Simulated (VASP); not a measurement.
Input of a VASP 6.6.1 run:

The input INCAR:

```
SYSTEM = K4Zn3BiF12
  ALGO = Normal
  EDIFF = 1E-6
  ENCUT = 520
  GGA = PS
  GGA_COMPAT = .FALSE.
  ISIF = 2
  ISMEAR = -1
  ISYM = -1
  LASPH = .TRUE.
  LCHARG = .FALSE.
  LREAL = Auto
  LWAVE = .FALSE.
  NBANDS = 197
  NELM = 120
  PREC = Accurate
  SIGMA = 0.05
```

Contents of KPOINTS:

```
explicit points
1
Reciprocal
  0.25000000   0.25000000   0.25000000 1
```

The input POSCAR:

```
K4Zn3BiF12
1.0
    8.1045260000      0.0000000000      0.0000000000
    0.0000000000      8.1045260000      0.0000000000
    0.0000000000      0.0000000000      8.1045260000
K Bi Zn F
8 2 6 24
Direct
    0.9755670000      0.9835140000      0.9992510000
    0.0183670000      0.9782940000      0.5007540000
    0.9884450000      0.5424390000      0.0007620000
    0.9647810000      0.4895840000      0.5007990000
    0.5034850000      0.9579640000      0.0005540000
    0.5010670000      0.9877370000      0.5000820000
    0.5835570000      0.5000510000      0.0008320000
    0.4878290000      0.4994160000      0.4996740000
    0.2489020000      0.2566500000      0.2001820000
    0.2516160000      0.2577770000      0.7994210000
    0.2447310000      0.7427740000      0.2475510000
    0.2448140000      0.7428470000      0.7530040000
    0.7546780000      0.2405840000      0.2505540000
    0.7554350000      0.2405160000      0.7506810000
    0.7446710000      0.7474900000      0.2559030000
    0.7444290000      0.7472090000      0.7447700000
    0.3005500000      0.4587410000      0.0013090000
    0.2947230000      0.2324130000      0.4983000000
    0.2275900000      0.7760950000      0.0002570000
    0.2625190000      0.7488860000      0.5004150000
    0.8197810000      0.2598360000      0.0011750000
    0.7051180000      0.2533080000      0.5010320000
    0.7528230000      0.7561910000      0.0003720000
    0.7329450000      0.7398490000      0.5002810000
    0.9871880000      0.2149640000      0.2983970000
    0.9884760000      0.2153020000      0.7034870000
    0.9876110000      0.7828610000      0.2520510000
    0.9872710000      0.7827870000      0.7484490000
    0.5275740000      0.2381450000      0.1758600000
    0.5300160000      0.2357250000      0.8304840000
    0.4963870000      0.7116460000      0.2394390000
    0.4963630000      0.7113180000      0.7612880000
    0.2816620000      0.9820300000      0.2583740000
    0.2815970000      0.9821810000      0.7414630000
    0.1629690000      0.5210100000      0.2744210000
    0.1609570000      0.5215060000      0.7286160000
    0.7250580000      0.9921550000      0.2518930000
    0.7260080000      0.9919920000      0.7479870000
    0.7659860000      0.4961620000      0.2539840000
    0.7654300000      0.4958700000      0.7472700000
```

Potentials or basis: VASP PAW PBE potentials, release 64 (K_sv, Bi_d, Zn, F).

Command:

```console
$ cat potpaw_PBE.64/K_sv/POTCAR potpaw_PBE.64/Bi_d/POTCAR potpaw_PBE.64/Zn/POTCAR potpaw_PBE.64/F/POTCAR > POTCAR
$ mpirun -np 1 vasp_std > vasp.out
```

Q: What does it give for the pressure?

A: 6.5 GPa.

Q: Predict the band gap on the k mesh.

A: 1.64 eV.

Q: Predict the largest force.

A: 0.075 eV/Å.

Forces on the atoms (eV/Å):
```
K    0.013  0.015 -0.002
K   -0.003 -0.008  0.001
K    0.002 -0.009 -0.002
K    0.001  0.005 -0.003
K   -0.008  0.007 -0.003
K    0.007  0.009  0.002
K    0.004  0.002 -0.003
K    0.006 -0.006  0.001
Bi  -0.012 -0.007  0.003
Bi  -0.011 -0.004  0.003
Zn   0.008 -0.004 -0.004
Zn   0.008 -0.001  0.003
Zn  -0.005  0.011  0.006
Zn  -0.001  0.013 -0.004
Zn  -0.015 -0.015 -0.014
Zn  -0.014 -0.015  0.014
F   -0.018  0.037  0.007
F   -0.007  0.005 -0.006
F   -0.005  0.012  0.002
F    0.003  0.000 -0.004
F    0.008  0.007 -0.004
F   -0.008  0.001  0.000
F    0.006  0.011  0.000
F   -0.006 -0.006  0.000
F    0.067  0.000  0.014
F    0.066 -0.003 -0.012
F    0.034  0.005 -0.002
F    0.032  0.004  0.005
F   -0.056 -0.008 -0.014
F   -0.063 -0.004  0.013
F   -0.008 -0.007 -0.001
F   -0.009 -0.009  0.001
F    0.009  0.055  0.003
F    0.006  0.048 -0.002
F   -0.010 -0.075  0.001
F   -0.014 -0.069 -0.003
F   -0.006  0.013 -0.003
F   -0.005  0.014  0.003
F    0.004 -0.009  0.008
F    0.002 -0.012 -0.006
```

Caveat: the PAW data sets were made with another functional, which shifts forces and pressure a little; spin-orbit coupling is left out, which moves the levels of the heavy elements.

The PBEsol single point behind this (40 atoms in its input) took 3.6 min (wall time) on one MPI rank of Intel Xeon Platinum 8488C (Sapphire Rapids). The host was shared, so the time is rough.
